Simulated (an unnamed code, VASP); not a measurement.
# RbCl in VASP and in the unnamed code

```
Rb Cl
1.0
     0.00000    3.22975    3.22975
     3.22975    0.00000    3.22975
     3.22975    3.22975    0.00000
Rb Cl
1 1
Direct
  0.00000 0.00000 0.00000
  0.50000 0.50000 0.50000
```

Change from the starting cell: volume scaled by 0.96.

Alike in both runs: task single point; functional PBE; k mesh 6 × 6 × 6; occupations fermi-dirac, width 0.03 eV; no spin polarisation.

```csv
,VASP,unnamed code
version,VASP 6.6.1,unnamed code
potentials or method,"VASP PAW PBE potentials, release 64 (Rb_sv, Cl), cutoff 500 eV","all-electron LAPW, scalar-relativistic"
```

|  | VASP | unnamed code | unnamed code less VASP |
| --- | --- | --- | --- |
| gap on the k mesh at the Fermi level (eV) | 5.18 | 5.19 | +0.004 |
| pressure (GPa) | 2.0 | 2.0 | -0.01 |

The unnamed code ran all-electron here, and VASP with PAW potentials.
